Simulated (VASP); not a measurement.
# ZnSe (Cm) in VASP: single point with PBE

Aim: the single point of ZnSe with PBE.

Everything below comes from runs of VASP 6.6.1. Logs are shortened: lines on timing, memory, paths and dates and some standing lists are left out, and cuts for length are marked.

**1. The cell of the first run**

The structure is monoclinic, space group Cm (No. 8). Conventional cell: a = 6.944 Å, b = 4.009 Å, c = 4.009 Å, α = 90.00°, β = 125.26°, γ = 90.00°. Zn (site symmetry m) has 4 Se at 2.39 to 2.52 Å within 3.2 Å. Se (site symmetry m) has 4 Zn at 2.39 to 2.52 Å within 3.2 Å.

**2. Single point, PBE**

The input, INCAR:

```
  ALGO = Normal
  EDIFF = 1E-6
  ENCUT = 500
  GGA = PE
  GGA_COMPAT = F
  ISIF = 2
  ISMEAR = 0
  LASPH = T
  LCHARG = F
  LREAL = F
  LWAVE = F
  NBANDS = 16
  NELM = 120
  PREC = Accurate
  SIGMA = 0.01
```

The input, KPOINTS:

```
k-points
0
Gamma
  2 2 2
```

The input, POSCAR:

```
ZnSe
1.0
    0.0000000000      2.8350000000      2.8350000000
    2.8350000000      0.0000000000      2.8350000000
    2.8350000000      2.8350000000      0.0000000000
Zn Se
1 1
Direct
    0.0000000000      0.0000000000      0.0000000000
    0.2500000000      0.2500000000      0.2700000000
```

Potentials or basis: VASP PAW PBE potentials, release 64 (Zn, Se).

The run is started by

```sh
$ cat potpaw_PBE.64/Zn/POTCAR potpaw_PBE.64/Se/POTCAR > POTCAR
$ mpirun -np 1 vasp_std > vasp.out
```

OUTCAR:

```text
EDIFF = 1E-6
   ENCUT = 500
   GGA = PE
   ISIF = 2
   ISMEAR = 0
   LASPH = T
   LREAL = F
   NELM = 120
   PREC = Accurate

 ion  position               nearest neighbor table
   1  0.000  0.000  0.000-   2 2.39   2 2.46   2 2.46   2 2.52
   2  0.250  0.250  0.270-   1 2.39   1 2.46   1 2.46   1 2.52

  LATTYP: Found a face centered cubic cell.
 ALAT       =     5.6700000000

  Lattice vectors:

 A1 = (   0.0000000000,   2.8350000000,   2.8350000000)
 A2 = (   2.8350000000,   0.0000000000,   2.8350000000)
 A3 = (   2.8350000000,   2.8350000000,   0.0000000000)

Analysis of symmetry for initial positions (statically):
=====================================================================
 Subroutine PRICEL returns:
 Original cell was already a primitive cell.

 Routine SETGRP: Setting up the symmetry group for a
 face centered cubic supercell.

 Subroutine GETGRP returns: Found  2 space group operations
 (whereof  2 operations were pure point group operations)
 out of a pool of 48 trial point group operations.

The static configuration has the point symmetry C_1h.

Analysis of symmetry for dynamics (positions and initial velocities):
=====================================================================
 Subroutine PRICEL returns:
 Original cell was already a primitive cell.

 Routine SETGRP: Setting up the symmetry group for a
 face centered cubic supercell.

 Subroutine GETGRP returns: Found  2 space group operations
 (whereof  2 operations were pure point group operations)
 out of a pool of 48 trial point group operations.

The dynamic configuration has the point symmetry C_1h.

 Subroutine INISYM returns: Found  2 space group operations
 (whereof  2 operations are pure point group operations),
 and found     1 'primitive' translations

----------------------------------------------------------------------------------------

                                     Primitive cell

  volume of cell :      45.5711

  direct lattice vectors                    reciprocal lattice vectors
     0.000000000  2.835000000  2.835000000    -0.176366843  0.176366843  0.176366843
     2.835000000  0.000000000  2.835000000     0.176366843 -0.176366843  0.176366843
     2.835000000  2.835000000  0.000000000     0.176366843  0.176366843 -0.176366843

  length of vectors
     4.009295449  4.009295449  4.009295449     0.305476333  0.305476333  0.305476333

  position of ions in fractional coordinates (direct lattice)
     0.000000000  0.000000000  0.000000000
     0.250000000  0.250000000  0.270000000

[... 58 lines left out ...]
   LREAL  =      F    real-space projection
   EDIFFG = 0.1E-04   stopping-criterion for IOM
   NSW    =      0    number of steps for IOM
   IBRION =     -1    ionic relax: 0-MD 1-quasi-New 2-CG
   NFREE  =      0    steps in history (QN), initial steepest desc. (CG)
   ISIF   =      2    stress and relaxation
   ISYM   =      2    0-nonsym 1-usesym 2-fastsym
   POTIM  = 0.5000    time-step for ionic-motion
   TEBEG  =    0.0;   TEEND  =   0.0 temperature during run
   PSTRESS=    0.0 pullay stress
   NELECT =      18.0000    total number of electrons
   NUPDOWN=      -1.0000    fix difference up-down
   EMIN   =  10.00;   EMAX   =-10.00  energy-range for DOS
   EFERMI =   0.00;   METHOD = LEGACY
   ISMEAR =     0;   SIGMA  =   0.01  broadening in eV -4-tet -1-fermi 0-gaus
   EFERMI_NEDOS =   21; number of points for ismear=-14 and -15
   IALGO  =     38    algorithm
   IMIX   =      4    mixing-type and parameters
     AMIX     =   0.40;   BMIX     =  1.00
     AMIX_MAG =   1.60;   BMIX_MAG =  1.00
  volume/ion in A,a.u.               =      22.79       153.76
  Fermi-wavevector in a.u.,A,eV,Ry     =   1.201165  2.269872 19.630444  1.442797
  Thomas-Fermi vector in A             =   2.336981
   LORBIT       =      0    0 simple, 1 ext, 2 COOP (PROOUT), +10 PAW based schemes
   GGA     = PE    functional components
   LHFCALC =     F    Hartree Fock is set to
   AEXX    =    0.0000 exact exchange contribution
   IVDW    =     0    specifies the selected vdW correction
   LEPSILON=     F    determine dielectric tensor
   LRPA    =     F    only Hartree local field effects (RPA)
 non-spin polarized calculation
 Gauss-broadening in eV      SIGMA  =   0.01
  energy-cutoff  :      500.00
  volume of cell :       45.57
 maximum number of plane-waves:      1170
 NGX is ok and might be reduce to    30
   NGX = 15   NGY = 15   NGZ = 15

 number of electron      18.0000012 magnetization

 Free energy of the ion-electron system (eV)
  ---------------------------------------------------
  ext. energy  EPLUGINS =         0.00000000
  ---------------------------------------------------
  free energy    TOTEN  =        -4.53204747 eV

  energy without entropy =       -4.53204747  energy(sigma->0) =       -4.53204747

 E-fermi :   2.0949     XC(G=0):  -9.1493

 val. band max:        2.0233129133   @ k =   0.0000   0.0000   0.0000
 cond. band min:       3.0945643955   @ k =   0.0000   0.0000   0.0000
 fundamental gap:      1.0712514822
 Fermi energy:         2.0948825837

 k-point     1 :       0.0000    0.0000    0.0000
  band No.  band energies     occupation
      1     -11.2657      2.00000
      2      -5.0274      2.00000
      3      -4.9917      2.00000
      4      -4.9569      2.00000
      5      -4.6605      2.00000
      6      -4.6605      2.00000
[... 91 lines left out ...]
      3      -4.7838      2.00000
      4      -4.7319      2.00000
      5      -4.6140      2.00000
      6      -4.4587      2.00000
[... 8 lines left out ...]
     15      15.7234      0.00000
     16      16.1788      0.00000

------------------------ aborting loop because EDIFF is reached ----------------------------------------

  FORCE on cell =-STRESS in cart. coord.  units (eV):
  Direction    XX          YY          ZZ          XY          YZ          ZX
  --------------------------------------------------------------------------------------
  -------------------------------------------------------------------------------------
  Total        2.3476951      2.3476951      2.3717154      0.0752484     -0.2919958     -0.2919958
  in kB       82.5397398     82.5397398     83.3842375      2.6455652    -10.2659235    -10.2659225
  external PRESSURE =      82.8212390 kB  Pullay stress =       0.0000000 kB

 VOLUME and BASIS-vectors are now :
 -----------------------------------------------------------------------------
  energy-cutoff  :      500.00
  volume of cell :       45.57
      direct lattice vectors                 reciprocal lattice vectors
     0.000000000  2.835000000  2.835000000    -0.176366843  0.176366843  0.176366843
     2.835000000  0.000000000  2.835000000     0.176366843 -0.176366843  0.176366843
     2.835000000  2.835000000  0.000000000     0.176366843  0.176366843 -0.176366843

 POSITION                                       TOTAL-FORCE (eV/Angst)
 -----------------------------------------------------------------------------------
      0.00000      0.00000      0.00000         0.323265      0.323265     -0.073615
      1.47420      1.47420      1.41750        -0.323265     -0.323265      0.073615
 -----------------------------------------------------------------------------------
    total drift:                                0.000010      0.000010     -0.000007

  FREE ENERGIE OF THE ION-ELECTRON SYSTEM (eV)
  ---------------------------------------------------
  free  energy   TOTEN  =        -4.5320474734 eV

  energy  without entropy=       -4.5320474734  energy(sigma->0) =       -4.53204747
```

stdout:

```text
POSCAR found type information on POSCAR ZnSe
 POSCAR found :  2 types and       2 ions
 scaLAPACK will be used
 LDA part: xc-table for (Slater+PW92), standard interpolation
 POSCAR, INCAR and KPOINTS ok, starting setup
 FFT: planning ... GRIDC
 FFT: planning ... GRID_SOFT
 FFT: planning ... GRID
 WAVECAR not read
 entering main loop
```

Wall time 7.6 s (1 thread of Intel Xeon 6975P-C, shared host); peak memory 0.16 GiB.

Results:

- Free energy: -4.5320 eV
- Pressure: 8.3 GPa
- Largest force: 0.463 eV/Å
- Band gap on the k mesh: 1.07 eV, direct

Forces in eV/Å, atoms in the order of the input:
```
Zn   0.323  0.323 -0.074
Se  -0.323 -0.323  0.074
```

Levels at points of the mesh, in eV from the valence-band top:
```tsv
k point	band 5	band 6	band 7	band 8	band 9	band 10	band 11	band 12	band 13	band 14
(0.00, 0.00, 0.00)	-6.68	-6.68	-0.20	-0.08	0.00	1.07	5.42	5.46	5.56	9.69
(0.50, 0.00, 0.00)	-6.66	-6.51	-5.44	-1.12	-0.84	2.28	5.83	6.31	8.42	10.82
(0.00, 0.00, 0.50)	-6.66	-6.52	-5.60	-1.08	-0.92	2.39	6.00	6.28	8.49	10.79
(0.50, 0.50, 0.50)	-6.66	-6.50	-5.28	-1.05	-0.89	2.16	5.86	6.14	8.34	10.86
(0.50, 0.50, 0.00)	-6.64	-6.48	-5.04	-2.34	-2.31	2.69	3.19	10.68	10.99	11.03
(0.00, 0.50, 0.50)	-6.64	-6.48	-5.03	-2.36	-2.29	2.67	3.22	10.67	10.90	11.11
```

Caveat: the k points lie up to 0.96 Å⁻¹ apart. As with any semilocal functional, this PBE gap is likely too small.
